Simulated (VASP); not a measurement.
# MnAs (P6_3/mmc) in VASP: further runs

MnAs is run at these levels: PBE; tasks: single point.

All numbers are computed with VASP 6.6.1; they aren't measurements. Logs are shortened: lines on timing, memory, paths and dates and some standing lists are left out, and cuts for length are marked.

**1. The cell of the first run**

Symmetry: P6_3/mmc, No. 194, hexagonal system. The conventional cell has a = 3.617 Å, b = 3.617 Å, c = 5.454 Å, α = 90.00°, β = 90.00°, γ = 120.00°. Mn (site symmetry -3m) has 6 As at 2.49 Å and 2 Mn at 2.73 Å within 3.3 Å. As (site symmetry -6m2) has 6 Mn at 2.49 Å within 3.3 Å.

**2. Single point, PBE, collinear spin (15.45 Å³/atom)**

File INCAR:

```
PREC = Accurate
ENCUT = 520
EDIFF = 1E-6
ISMEAR = 0
SIGMA = 0.1
LREAL = F
LASPH = T
NELM = 150
ALGO = Normal
ISIF = 2
LWAVE = F
LCHARG = F
ISPIN = 2
MAGMOM = 3.14 3.14 -0.12 -0.12
LORBIT = 11
LMAXMIX = 4
GGA = PE
NBANDS = 30
```

File KPOINTS:

```
regular mesh
0
Gamma
  12 12 8
```

File POSCAR:

```
MnAs
1.0
    3.6167200006      0.0000000000      0.0000000000
   -1.8083600003      3.1321713989      0.0000000000
    0.0000000000      0.0000000000      5.4540777176
Mn As
2 2
Direct
    0.0000000000      0.0000000000      0.0000000000
    0.0000000000      0.0000000000      0.5000000000
    0.3333333333      0.6666666667      0.2500000000
    0.6666666667      0.3333333333      0.7500000000
```

Potentials or basis: VASP PAW PBE potentials, release 64 (Mn_pv, As).

Started as:

```
cat potpaw_PBE.64/Mn_pv/POTCAR potpaw_PBE.64/As/POTCAR > POTCAR
mpirun -np 1 vasp_std > vasp.out
```

OUTCAR:

```text
PREC = Accurate
   ENCUT = 520
   EDIFF = 1E-6
   ISMEAR = 0
   LREAL = F
   LASPH = T
   NELM = 150
   ISIF = 2
   ISPIN = 2
   LORBIT = 11
   GGA = PE

 ion  position               nearest neighbor table
   1  0.000  0.000  0.000-   3 2.49   4 2.49   4 2.49   3 2.49   4 2.49   3 2.49   2 2.73   2 2.73

   2  0.000  0.000  0.500-   3 2.49   4 2.49   4 2.49   3 2.49   4 2.49   3 2.49   1 2.73   1 2.73

   3  0.333  0.667  0.250-   1 2.49   2 2.49   1 2.49   2 2.49   1 2.49   2 2.49
   4  0.667  0.333  0.750-   1 2.49   2 2.49   1 2.49   2 2.49   1 2.49   2 2.49

  LATTYP: Found a hexagonal cell.
 ALAT       =     3.6167200006
 C/A-ratio  =     1.5080176836

  Lattice vectors:

 A1 = (   3.6167200006,   0.0000000000,   0.0000000000)
 A2 = (  -1.8083600003,   3.1321713989,   0.0000000000)
 A3 = (   0.0000000000,   0.0000000000,   5.4540777176)

Analysis of symmetry for initial positions (statically):
=====================================================================
 Subroutine PRICEL returns:
 Original cell was already a primitive cell.

 Routine SETGRP: Setting up the symmetry group for a
 hexagonal supercell.

 Subroutine GETGRP returns: Found 24 space group operations
 (whereof 12 operations were pure point group operations)
 out of a pool of 24 trial point group operations.

The static configuration has the point symmetry D_3d.
 The point group associated with its full space group is D_6h.

Analysis of symmetry for dynamics (positions and initial velocities):
=====================================================================
 Subroutine PRICEL returns:
 Original cell was already a primitive cell.

 Routine SETGRP: Setting up the symmetry group for a
 hexagonal supercell.

 Subroutine GETGRP returns: Found 24 space group operations
 (whereof 12 operations were pure point group operations)
 out of a pool of 24 trial point group operations.

The dynamic configuration has the point symmetry D_3d.
 The point group associated with its full space group is D_6h.

Analysis of structural, dynamic, and magnetic symmetry:
=====================================================================
 Subroutine PRICEL returns:
 Original cell was already a primitive cell.

 Routine SETGRP: Setting up the symmetry group for a
 hexagonal supercell.

 Subroutine GETGRP returns: Found 24 space group operations
 (whereof 12 operations were pure point group operations)
 out of a pool of 24 trial point group operations.

The overall configuration has the point symmetry D_3d.
 The point group associated with its full space group is D_6h.

 Subroutine INISYM returns: Found 24 space group operations
 (whereof 12 operations are pure point group operations),
 and found     1 'primitive' translations

----------------------------------------------------------------------------------------

                                     Primitive cell

  volume of cell :      61.7848

  direct lattice vectors                    reciprocal lattice vectors
     3.616720001  0.000000000  0.000000000     0.276493618  0.159633665  0.000000000
    -1.808360000  3.132171399  0.000000000     0.000000000  0.319267330  0.000000000
     0.000000000  0.000000000  5.454077718     0.000000000  0.000000000  0.183349056

  length of vectors
     3.616720001  3.616720001  5.454077718     0.319267330  0.319267330  0.183349056

  position of ions in fractional coordinates (direct lattice)
     0.000000000  0.000000000  0.000000000
     0.000000000  0.000000000  0.500000000
     0.333333333  0.666666667  0.250000000
     0.666666667  0.333333333  0.750000000

  ion indices of the primitive-cell ions
   primitive index   ion index
                 1           1
                 2           2
                 3           3
                 4           4

----------------------------------------------------------------------------------------

 KPOINTS: regular mesh

Automatic generation of k-mesh.
 Grid dimensions read from file:
 generate k-points for:   12   12    8

 Generating k-lattice:

  Cartesian coordinates                     Fractional coordinates (reciprocal lattice)
     0.023041135  0.013302805  0.000000000     0.083333333 -0.000000000  0.000000000
     0.000000000  0.026605611  0.000000000     0.000000000  0.083333333  0.000000000
     0.000000000  0.000000000  0.022918632     0.000000000  0.000000000  0.125000000

  Length of vectors
     0.026605611  0.026605611  0.022918632

  Shift w.r.t. Gamma in fractional coordinates (k-lattice)
     0.000000000  0.000000000  0.000000000

 Subroutine IBZKPT returns following result:
 ===========================================

 Found     95 irreducible k-points:

 Following reciprocal coordinates:
            Coordinates               Weight
  0.000000  0.000000  0.000000      1.000000
  0.083333 -0.000000  0.000000      6.000000
  0.166667  0.000000  0.000000      6.000000
  0.250000 -0.000000  0.000000      6.000000
  0.333333  0.000000  0.000000      6.000000
  0.416667  0.000000  0.000000      6.000000
[... 16 lines left out ...]
  0.250000 -0.000000  0.125000     12.000000
  0.333333  0.000000  0.125000     12.000000
 [... further k-points ...]
   k-points           NKPTS =     95   k-points in BZ     NKDIM =     95   number of bands    NBANDS=     30
   number of dos      NEDOS =    301   number of ions     NIONS =      4
   total plane-waves  NPLWV =  32928
   dimension x,y,z NGX =    28 NGY =   28 NGZ =   42
   dimension x,y,z NGXF=    56 NGYF=   56 NGZF=   84
   ions per type =               2   2
   NGX,Y,Z   is equivalent  to a cutoff of  12.87, 12.87, 12.80 a.u.
   NGXF,Y,Z  is equivalent  to a cutoff of  25.74, 25.74, 25.60 a.u.
 SYSTEM =  unknown system
   PREC   = accura    normal or accurate (medium, high low for compatibility)
   ISTART =      0    job   : 0-new  1-cont  2-samecut
   ICHARG =      2    charge: 1-file 2-atom 10-const
   ISPIN  =      2    spin polarized calculation?
   LNONCOLLINEAR =      F non collinear calculations
   LSORBIT =      F    spin-orbit coupling
   LASPH  =      T    aspherical Exc in radial PAW
   ENCUT  =  520.0 eV  38.22 Ry    6.18 a.u.   6.72  6.72 10.14*2*pi/ulx,y,z
   NELM   =    150;   NELMIN=  2; NELMDL= -5     # of ELM steps
   EDIFF  = 0.1E-05   stopping-criterion for ELM
   LREAL  =      F    real-space projection
   EDIFFG = 0.1E-04   stopping-criterion for IOM
   NSW    =      0    number of steps for IOM
   IBRION =     -1    ionic relax: 0-MD 1-quasi-New 2-CG
   NFREE  =      0    steps in history (QN), initial steepest desc. (CG)
   ISIF   =      2    stress and relaxation
   ISYM   =      2    0-nonsym 1-usesym 2-fastsym
   POTIM  = 0.5000    time-step for ionic-motion
   TEBEG  =    0.0;   TEEND  =   0.0 temperature during run
   PSTRESS=    0.0 pullay stress
   NELECT =      36.0000    total number of electrons
   NUPDOWN=      -1.0000    fix difference up-down
   EMIN   =  10.00;   EMAX   =-10.00  energy-range for DOS
   EFERMI =   0.00;   METHOD = LEGACY
   ISMEAR =     0;   SIGMA  =   0.10  broadening in eV -4-tet -1-fermi 0-gaus
   EFERMI_NEDOS =   21; number of points for ismear=-14 and -15
   IALGO  =     38    algorithm
   IMIX   =      4    mixing-type and parameters
     AMIX     =   0.40;   BMIX     =  1.00
     AMIX_MAG =   1.60;   BMIX_MAG =  1.00
  volume/ion in A,a.u.               =      15.45       104.24
  Fermi-wavevector in a.u.,A,eV,Ry     =   1.367356  2.583929 25.438320  1.869664
  Thomas-Fermi vector in A             =   2.493416
   LORBIT       =     11    0 simple, 1 ext, 2 COOP (PROOUT), +10 PAW based schemes
   GGA     = PE    functional components
   LHFCALC =     F    Hartree Fock is set to
   AEXX    =    0.0000 exact exchange contribution
   IVDW    =     0    specifies the selected vdW correction
   LEPSILON=     F    determine dielectric tensor
   LRPA    =     F    only Hartree local field effects (RPA)
 spin polarized calculation
 Gauss-broadening in eV      SIGMA  =   0.10
  energy-cutoff  :      520.00
  volume of cell :       61.78
 maximum number of plane-waves:      1683
 NGX is ok and might be reduce to    28

 number of electron      35.9999995 magnetization       5.4266187

 Free energy of the ion-electron system (eV)
  ---------------------------------------------------
  ext. energy  EPLUGINS =         0.00000000
  ---------------------------------------------------
  free energy    TOTEN  =       -28.26627708 eV

  energy without entropy =      -28.25362164  energy(sigma->0) =      -28.25994936

 E-fermi :   7.7920     XC(G=0): -11.6348

 val. band max:        7.7892032474   @ k =   0.5000  -0.0000   0.3750
 cond. band min:       7.7921750354   @ k =   0.2500   0.0833   0.3750
 fundamental gap:      0.0029717880
 Fermi energy:         7.7919564403

 spin component 1

 k-point     1 :       0.0000    0.0000    0.0000
  band No.  band energies     occupation
      1     -41.8745      1.00000
      2     -41.8745      1.00000
      3     -41.8587      1.00000
      4     -41.8587      1.00000
      5     -41.7017      1.00000
      6     -41.5463      1.00000
[... 22 lines left out ...]
     29      18.4320      0.00000
     30      18.4320      0.00000

 k-point     2 :       0.0833   -0.0000    0.0000
  band No.  band energies     occupation
      1     -41.8752      1.00000
      2     -41.8747      1.00000
      3     -41.8594      1.00000
      4     -41.8589      1.00000
      5     -41.7015      1.00000
      6     -41.5462      1.00000
[... 22 lines left out ...]
     29      17.2213      0.00000
     30      17.6499      0.00000

 k-point     3 :       0.1667    0.0000    0.0000
  band No.  band energies     occupation
      1     -41.8772      1.00000
      2     -41.8752      1.00000
      3     -41.8611      1.00000
      4     -41.8593      1.00000
      5     -41.7011      1.00000
      6     -41.5460      1.00000
[... 682 lines left out ...]
     29      16.7212      0.00000
     30      17.7450      0.00000

 k-point    24 :       0.3333    0.0000    0.1250
  band No.  band energies     occupation
      1     -41.8821      1.00000
      2     -41.8760      1.00000
      3     -41.8663      1.00000
      4     -41.8609      1.00000
      5     -41.6942      1.00000
      6     -41.5514      1.00000
[... 22 lines left out ...]
     29      17.9089      0.00000
     30      18.2016      0.00000

 [... further k-points ...]

 spin component 2

 k-point     1 :       0.0000    0.0000    0.0000
  band No.  band energies     occupation
      1     -38.9203      1.00000
      2     -38.8844      1.00000
      3     -38.8844      1.00000
      4     -38.8659      1.00000
      5     -38.8659      1.00000
      6     -38.7433      1.00000
[... 22 lines left out ...]
     29      19.1409      0.00000
     30      19.4021      0.00000

 k-point     2 :       0.0833   -0.0000    0.0000
  band No.  band energies     occupation
      1     -38.9201      1.00000
      2     -38.8853      1.00000
      3     -38.8847      1.00000
      4     -38.8667      1.00000
      5     -38.8661      1.00000
      6     -38.7432      1.00000
[... 22 lines left out ...]
     29      18.0287      0.00000
     30      18.0874      0.00000

 k-point     3 :       0.1667    0.0000    0.0000
  band No.  band energies     occupation
      1     -38.9196      1.00000
      2     -38.8878      1.00000
      3     -38.8853      1.00000
      4     -38.8688      1.00000
      5     -38.8666      1.00000
      6     -38.7429      1.00000
[... 682 lines left out ...]
     29      16.9185      0.00000
     30      18.1747      0.00000

 k-point    24 :       0.3333    0.0000    0.1250
  band No.  band energies     occupation
      1     -38.9114      1.00000
      2     -38.8940      1.00000
      3     -38.8863      1.00000
      4     -38.8752      1.00000
      5     -38.8685      1.00000
      6     -38.7490      1.00000
[... 22 lines left out ...]
     29      18.2097      0.00000
     30      18.5202      0.00000

 [... further k-points ...]

------------------------ aborting loop because EDIFF is reached ----------------------------------------

  FORCE on cell =-STRESS in cart. coord.  units (eV):
  Direction    XX          YY          ZZ          XY          YZ          ZX
  --------------------------------------------------------------------------------------
  -------------------------------------------------------------------------------------
  Total        0.9751265      0.9751265      1.0360183     -0.0000000      0.0000000      0.0000000
  in kB       25.2865647     25.2865647     26.8655832     -0.0000000      0.0000000      0.0000000
  external PRESSURE =      25.8129042 kB  Pullay stress =       0.0000000 kB

 VOLUME and BASIS-vectors are now :
 -----------------------------------------------------------------------------
  energy-cutoff  :      520.00
  volume of cell :       61.78
      direct lattice vectors                 reciprocal lattice vectors
     3.616720001  0.000000000  0.000000000     0.276493618  0.159633665  0.000000000
    -1.808360000  3.132171399  0.000000000     0.000000000  0.319267330  0.000000000
     0.000000000  0.000000000  5.454077718     0.000000000  0.000000000  0.183349056

 POSITION                                       TOTAL-FORCE (eV/Angst)
 -----------------------------------------------------------------------------------
      0.00000      0.00000      0.00000        -0.000000      0.000000     -0.000000
      0.00000      0.00000      2.72704        -0.000000      0.000000     -0.000000
     -0.00000      2.08811      1.36352         0.000000      0.000000     -0.000000
      1.80836      1.04406      4.09056         0.000000     -0.000000      0.000000
 -----------------------------------------------------------------------------------
    total drift:                               -0.000000      0.000000      0.000000

  FREE ENERGIE OF THE ION-ELECTRON SYSTEM (eV)
  ---------------------------------------------------
  free  energy   TOTEN  =       -28.2662770781 eV

  energy  without entropy=      -28.2536216396  energy(sigma->0) =      -28.25994936

 total charge

# of ion       s       p       d       tot
------------------------------------------
    1        0.299   6.281   5.144  11.724
    2        0.299   6.281   5.144  11.724
    3        1.213   1.551   0.068   2.832
    4        1.213   1.551   0.068   2.832
--------------------------------------------------
tot          3.023  15.665  10.423  29.111

 magnetization (x)

# of ion       s       p       d       tot
------------------------------------------
    1        0.030   0.024   2.723   2.778
    2        0.030   0.024   2.723   2.778
    3       -0.001  -0.115   0.007  -0.110
    4       -0.001  -0.115   0.007  -0.110
--------------------------------------------------
tot          0.058  -0.182   5.460   5.336
```

Wall time 7.3 min (1 thread of Oxide Virtual Turin-like, shared host); peak memory 0.35 GiB.

What came out:

- Free energy: -28.2663 eV
- Pressure: 2.6 GPa
- Net moment: 5.43 μB per cell
- Site moments: Mn +2.78; As -0.11 μB
- Valence electrons inside the program's atomic spheres: Mn 11.72; As 2.83

Stress tensor (GPa, compression positive):
```
2.53 0.00 0.00
0.00 2.53 0.00
0.00 0.00 2.69
```

Levels at points of the mesh, in eV from the Fermi level:
Spin up:
```
           k point  band 19  band 20  band 21  band 22  band 23  band 24
(0.00, 0.00, 0.00)     0.08     0.68     0.68     1.89     3.40     3.40
(0.50, 0.00, 0.00)    -1.84    -1.55    -1.33     0.02     1.62     3.79
(0.00, 0.00, 0.50)    -0.66    -0.66     2.48     2.48     2.48     2.48
(0.50, 0.00, 0.50)    -1.69    -1.69     0.75     0.75     1.89     1.89
```
Spin down:
```
           k point  band 11  band 12  band 13  band 14  band 15  band 16  band 17  band 18  band 19  band 20
(0.00, 0.00, 0.00)    -3.26    -1.52    -0.47    -0.47    -0.23    -0.23     0.66     0.66     1.19     1.19
(0.50, 0.00, 0.00)    -3.52    -3.45    -3.09    -2.22    -1.72     0.51     0.59     0.64     0.65     1.31
(0.00, 0.00, 0.50)    -2.32    -2.32    -2.32    -2.32     0.16     0.16     0.16     0.16     0.79     0.79
(0.50, 0.00, 0.50)    -2.70    -2.70    -2.52    -2.52    -0.29    -0.29     0.79     0.79     0.93     0.93
```

(Part 1 of 2 ends here.)
